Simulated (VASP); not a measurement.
Here is a VASP 6.6.1 calculation.

INCAR

```
SYSTEM = MoSeS
  PREC = Accurate
  ENCUT = 400
  EDIFF = 1E-6
  ISMEAR = 0
  SIGMA = 0.02
  LREAL = .FALSE.
  LASPH = .TRUE.
  NELM = 120
  ALGO = Normal
  ISIF = 2
  LWAVE = .FALSE.
  LCHARG = .FALSE.
  LDIPOL = .TRUE.
  IDIPOL = 3
  DIPOL = 0.5 0.5 0.501
  GGA = PE
  NBANDS = 20
  GGA_COMPAT = .FALSE.
  NELMDL = -8
```

The input KPOINTS:

```
Automatic mesh
0
G
  12 12 1
  0 0 0
```

Contents of POSCAR:

```
MoSeS
1.0
    3.2171494450      0.0000000000      0.0000000000
   -1.6085747220      2.7861331470      0.0000000000
    0.0000000000      0.0000000000     26.4856588470
Mo Se S
1 1 1
Direct
    0.0000000000      0.0000000000      0.5033147166
    0.3333333333      0.6666666667      0.4387814092
    0.3333333333      0.6666666667      0.5612185908
```

Potentials or basis: VASP PAW PBE potentials, release 64 (Mo_sv, Se, S).

The run is started by

```bash
$ cat potpaw_PBE.64/Mo_sv/POTCAR potpaw_PBE.64/Se/POTCAR potpaw_PBE.64/S/POTCAR > POTCAR
$ mpirun -np 1 vasp_std > vasp.out
```

Task: Predict the largest force.

Result: 0.155 eV/Å.

Task: Estimate the band gap on the k mesh.

Result: 1.67 eV.

Forces in eV/Å, atoms in the order of the input:
```
Mo   0.000  0.000  0.054
Se   0.000  0.000 -0.155
S    0.000  0.000  0.101
```

The PBE single point behind this (3 atoms in its input) took 77 s of wall time on one MPI rank of Intel Xeon Platinum 8488C (Sapphire Rapids). The host was shared, so the time is rough.
